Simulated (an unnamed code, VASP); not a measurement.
Two plane-wave programs on InP

```
CELL_PARAMETERS angstrom
0.00000 5.95979 -5.95979
5.95979 5.95979 0.00000
5.95979 0.00000 -5.95979
ATOMIC_POSITIONS crystal
In 0.50000 0.50000 0.00000
In 0.50000 0.00000 0.00000
In 0.00000 0.50000 0.00000
In 0.00000 0.00000 0.00000
In 0.50000 0.50000 0.50000
In 0.50000 0.00000 0.50000
In 0.00000 0.50000 0.50000
In 0.00000 0.00000 0.50000
P 0.37500 0.37500 0.37500
P 0.37500 0.87500 0.37500
P 0.87500 0.37500 0.37500
P 0.87500 0.87500 0.37500
P 0.37500 0.37500 0.87500
P 0.37500 0.87500 0.87500
P 0.87500 0.37500 0.87500
P 0.87500 0.87500 0.87500
```

Alike in both runs: task single point; functional PBE; k mesh 3 × 3 × 3; occupations gaussian, width 0.02 eV; no spin polarisation.

|  | VASP | unnamed code |
| --- | --- | --- |
| version | VASP 6.6.1 | unnamed code |
| potentials or method | VASP PAW PBE potentials, release 64 (In_d, P) | scalar-relativistic, plane waves, PAW |
| plane-wave cutoff (eV) | 520 | 420 |
| valence electrons in the cell | 144 | 144 |

|  | VASP | unnamed code | unnamed code less VASP |
| --- | --- | --- | --- |
| gap on the k mesh at the Fermi level (eV) | 0.44 | 0.44 | +0.003 |
| least direct gap on the mesh (eV) | 0.44 | 0.44 | +0.003 |
| pressure (GPa) | 0.0 | 0.0 | +0.01 |

With one functional, cell and mesh, what is left measures potentials, basis and numerics.

Cost of the runs:

|  | VASP | unnamed code |
| --- | --- | --- |
| wall time | not given | 8.7 s |
| run on | 1 core | 4 threads |
| processor | Intel Xeon Platinum 8259CL (Skylake/Cascade Lake) | Arm Neoverse N1 |
| launch command | `mpirun -np 1 vasp_std > vasp.out` | `dft run input.yaml --threads 4 --pin off --max-ram 8192MiB --backend cpu --events-out ev --progress --plain --runs-dir out` |

Each time is that of a single run on a host shared with other jobs, which can slow it. A time includes anything else that the run computed. The unnamed code was a development build.
